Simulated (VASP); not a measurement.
# AlGaN2 (P-4m2) in VASP: single point with LDA

Aim: the single point of AlGaN2 with LDA.

Everything below comes from runs of VASP 6.6.1. Logs are shortened: lines on timing, memory, paths and dates and some standing lists are left out, and cuts for length are marked.

## 1. The cell of the first run

Symmetry: P-4m2, No. 115, tetragonal system. Conventional cell: a = 3.115 Å, b = 3.115 Å, c = 4.384 Å, α = 90.00°, β = 90.00°, γ = 90.00°. Al (site symmetry -4m2) has 4 N at 1.88 Å within 2.5 Å. Ga (site symmetry -4m2) has 4 N at 1.93 Å within 2.6 Å. N (site symmetry 2mm) has 2 Al at 1.88 Å and 2 Ga at 1.93 Å within 2.5 Å.

## 2. Single point, LDA

File INCAR:

```
PREC = Accurate
ENCUT = 600
EDIFF = 1E-6
ISMEAR = 0
SIGMA = 0.05
LREAL = False
LASPH = True
NELM = 120
ALGO = Normal
ISIF = 2
LWAVE = False
LCHARG = False
GGA = CA
NBANDS = 21
GGA_COMPAT = False
```

File KPOINTS:

```
Automatic mesh
0
Gamma
  8 8 6
```

File POSCAR:

```
AlGaN2
1.0
    3.1152864692      0.0000000000      0.0000000000
    0.0000000000      3.1152864692      0.0000000000
    0.0000000000      0.0000000000      4.3843301796
Al Ga N
1 1 2
Direct
    0.4999991963      0.4999998444      0.4999998002
    0.0000006326      0.0000005042      0.0000000457
    0.5000003270     -0.0000006246      0.7400454171
   -0.0000001559      0.5000002761      0.2599547370
```

Potentials or basis: VASP PAW LDA potentials, release 64 (Al, Ga_d, N).

The run is started by

```console
> cat potpaw_LDA.64/Al/POTCAR potpaw_LDA.64/Ga_d/POTCAR potpaw_LDA.64/N/POTCAR > POTCAR
> mpirun -np 1 vasp_std > vasp.out
```

OUTCAR:

```text
PREC = Accurate
   ENCUT = 600
   EDIFF = 1E-6
   ISMEAR = 0
   LREAL = False
   LASPH = True
   NELM = 120
   ISIF = 2
   GGA = CA

 ion  position               nearest neighbor table
   1  0.500  0.500  0.500-   4 1.88   3 1.88   4 1.88   3 1.88   2 3.11   2 3.11   2 3.11   2 3.11
                             2 3.11   2 3.11   2 3.11   2 3.11
   2  0.000  0.000  0.000-   3 1.93   4 1.93   4 1.93   3 1.93   1 3.11   1 3.11   1 3.11   1 3.11
                             1 3.11   1 3.11   1 3.11   1 3.11
   3  0.500  1.000  0.740-   1 1.88   1 1.88   2 1.93   2 1.93
   4  1.000  0.500  0.260-   1 1.88   1 1.88   2 1.93   2 1.93

  LATTYP: Found a simple tetragonal cell.
 ALAT       =     3.1152864692
 C/A-ratio  =     1.4073601972

  Lattice vectors:

 A1 = (   3.1152864692,   0.0000000000,   0.0000000000)
 A2 = (   0.0000000000,   3.1152864692,   0.0000000000)
 A3 = (   0.0000000000,   0.0000000000,   4.3843301796)

Analysis of symmetry for initial positions (statically):
=====================================================================
 Subroutine PRICEL returns:
 Original cell was already a primitive cell.

 Routine SETGRP: Setting up the symmetry group for a
 simple tetragonal supercell.

 Subroutine GETGRP returns: Found  8 space group operations
 (whereof  8 operations were pure point group operations)
 out of a pool of 16 trial point group operations.

The static configuration has the point symmetry D_2d.

Analysis of symmetry for dynamics (positions and initial velocities):
=====================================================================
 Subroutine PRICEL returns:
 Original cell was already a primitive cell.

 Routine SETGRP: Setting up the symmetry group for a
 simple tetragonal supercell.

 Subroutine GETGRP returns: Found  8 space group operations
 (whereof  8 operations were pure point group operations)
 out of a pool of 16 trial point group operations.

The dynamic configuration has the point symmetry D_2d.

 Subroutine INISYM returns: Found  8 space group operations
 (whereof  8 operations are pure point group operations),
 and found     1 'primitive' translations

----------------------------------------------------------------------------------------

                                     Primitive cell

  volume of cell :      42.5500

[... 84 lines left out ...]
   ISTART =      0    job   : 0-new  1-cont  2-samecut
   ICHARG =      2    charge: 1-file 2-atom 10-const
   ISPIN  =      1    spin polarized calculation?
   LNONCOLLINEAR =      F non collinear calculations
   LSORBIT =      F    spin-orbit coupling
   LASPH  =      T    aspherical Exc in radial PAW
   ENCUT  =  600.0 eV  44.10 Ry    6.64 a.u.   6.22  6.22  8.76*2*pi/ulx,y,z
   NELM   =    120;   NELMIN=  2; NELMDL= -5     # of ELM steps
   EDIFF  = 0.1E-05   stopping-criterion for ELM
   LREAL  =      F    real-space projection
[... 7 lines left out ...]
   TEBEG  =    0.0;   TEEND  =   0.0 temperature during run
   PSTRESS=    0.0 pullay stress
   NELECT =      26.0000    total number of electrons
   NUPDOWN=      -1.0000    fix difference up-down
   EMIN   =  10.00;   EMAX   =-10.00  energy-range for DOS
   EFERMI =   0.00;   METHOD = LEGACY
   ISMEAR =     0;   SIGMA  =   0.05  broadening in eV -4-tet -1-fermi 0-gaus
   EFERMI_NEDOS =   21; number of points for ismear=-14 and -15
   IALGO  =     38    algorithm
   IMIX   =      4    mixing-type and parameters
     AMIX     =   0.40;   BMIX     =  1.00
     AMIX_MAG =   1.60;   BMIX_MAG =  1.00
  volume/ion in A,a.u.               =      10.64        71.79
  Fermi-wavevector in a.u.,A,eV,Ry     =   1.389205  2.625216 26.257739  1.929889
  Thomas-Fermi vector in A             =   2.513258
   LORBIT       =      0    0 simple, 1 ext, 2 COOP (PROOUT), +10 PAW based schemes
   GGA     = CA    functional components
   LHFCALC =     F    Hartree Fock is set to
   AEXX    =    0.0000 exact exchange contribution
   IVDW    =     0    specifies the selected vdW correction
   LEPSILON=     F    determine dielectric tensor
   LRPA    =     F    only Hartree local field effects (RPA)
 non-spin polarized calculation
 Gauss-broadening in eV      SIGMA  =   0.05
  energy-cutoff  :      600.00
  volume of cell :       42.55
 maximum number of plane-waves:      1449
 NGX is ok and might be reduce to    28

 number of electron      26.0000000 magnetization

 Free energy of the ion-electron system (eV)
  ---------------------------------------------------
  ext. energy  EPLUGINS =         0.00000000
  ---------------------------------------------------
  free energy    TOTEN  =       -30.31620590 eV

  energy without entropy =      -30.31620590  energy(sigma->0) =      -30.31620590

 E-fermi :   5.9252     XC(G=0): -11.8467

 val. band max:        5.6586948177   @ k =   0.0000   0.0000   0.0000
 cond. band min:       8.7248624625   @ k =   0.0000   0.0000   0.0000
 fundamental gap:      3.0661676448
 Fermi energy:         5.9252046439

 k-point     1 :       0.0000    0.0000    0.0000
  band No.  band energies     occupation
      1      -9.8946      2.00000
      2      -8.4609      2.00000
      3      -7.4315      2.00000
      4      -7.4315      2.00000
      5      -7.3846      2.00000
      6      -7.2074      2.00000
[... 565 lines left out ...]
     20      17.8595      0.00000
     21      17.8788      0.00000

 [... further k-points ...]

------------------------ aborting loop because EDIFF is reached ----------------------------------------

  FORCE on cell =-STRESS in cart. coord.  units (eV):
  Direction    XX          YY          ZZ          XY          YZ          ZX
  --------------------------------------------------------------------------------------
  -------------------------------------------------------------------------------------
  Total        0.2050555      0.2050555      0.2080528      0.0000000      0.0000000      0.0000000
  in kB        7.7211636      7.7211636      7.8340250      0.0000000      0.0000000      0.0000000
  external PRESSURE =       7.7587841 kB  Pullay stress =       0.0000000 kB

 VOLUME and BASIS-vectors are now :
 -----------------------------------------------------------------------------
  energy-cutoff  :      600.00
  volume of cell :       42.55
      direct lattice vectors                 reciprocal lattice vectors
     3.115286469  0.000000000  0.000000000     0.320997767  0.000000000  0.000000000
     0.000000000  3.115286469  0.000000000     0.000000000  0.320997767  0.000000000
     0.000000000  0.000000000  4.384330180     0.000000000  0.000000000  0.228085012

 POSITION                                       TOTAL-FORCE (eV/Angst)
 -----------------------------------------------------------------------------------
      1.55764      1.55764      2.19216        -0.000000      0.000000      0.000000
      0.00000      0.00000      0.00000        -0.000000      0.000000      0.000000
      1.55764      3.11528      3.24460         0.000000     -0.000000     -0.029235
      3.11529      1.55764      1.13973        -0.000000      0.000000      0.029235
 -----------------------------------------------------------------------------------
    total drift:                               -0.000840      0.000688     -0.000613

  FREE ENERGIE OF THE ION-ELECTRON SYSTEM (eV)
  ---------------------------------------------------
  free  energy   TOTEN  =       -30.3162059002 eV

  energy  without entropy=      -30.3162059002  energy(sigma->0) =      -30.31620590
```

OSZICAR:

```text
N       E                     dE             d eps       ncg     rms          rms(c)
DAV:   1     0.180774439450E+03    0.18077E+03   -0.14051E+04  2861   0.201E+03
DAV:   2    -0.129125379393E+02   -0.19369E+03   -0.18074E+03  2764   0.448E+02
DAV:   3    -0.345215629020E+02   -0.21609E+02   -0.21357E+02  2947   0.111E+02
DAV:   4    -0.350829686410E+02   -0.56141E+00   -0.56036E+00  3010   0.191E+01
DAV:   5    -0.350924180366E+02   -0.94494E-02   -0.94480E-02  2954   0.239E+00    0.117E+01
DAV:   6    -0.303943816449E+02    0.46980E+01   -0.14548E+01  3892   0.533E+01    0.393E+00
DAV:   7    -0.303799487384E+02    0.14433E-01   -0.99487E-01  2700   0.778E+00    0.265E+00
DAV:   8    -0.303292152983E+02    0.50733E-01   -0.19966E-01  3214   0.426E+00    0.994E-01
DAV:   9    -0.303159681686E+02    0.13247E-01   -0.40747E-02  3417   0.301E+00    0.342E-01
DAV:  10    -0.303162790288E+02   -0.31086E-03   -0.61197E-03  2922   0.543E-01    0.109E-01
DAV:  11    -0.303162149172E+02    0.64112E-04   -0.22818E-04  3220   0.120E-01    0.365E-02
DAV:  12    -0.303162053891E+02    0.95281E-05   -0.41221E-05  3271   0.853E-02    0.971E-03
DAV:  13    -0.303162059002E+02   -0.51113E-06   -0.36599E-06  2523   0.125E-02
   1 F= -.30316206E+02 E0= -.30316206E+02  d E =-.675028E-16
```

stdout:

```text
POSCAR found type information on POSCAR AlGaN
 POSCAR found :  3 types and       4 ions
 scaLAPACK will be used
 LDA part: xc-table for (Slater(with rela. corr.)+CA(PZ))
 , standard interpolation
 POSCAR, INCAR and KPOINTS ok, starting setup
 FFT: planning ... GRIDC
 FFT: planning ... GRID_SOFT
 FFT: planning ... GRID
 WAVECAR not read
 entering main loop
```

It took 60 s on 1 thread of Intel Xeon 8481C, shared host; peak memory 0.19 GiB.

Results:

```
Free energy            : -30.3162 eV
Pressure               : 0.8 GPa
Largest force          : 0.029 eV/Å
Band gap on the k mesh : 3.07 eV
```

Forces in eV/Å, atoms in the order of the input:
```
Al   0.000  0.000  0.000
Ga   0.000  0.000  0.000
N    0.000  0.000 -0.029
N    0.000  0.000  0.029
```

A k mesh can miss the band edges.
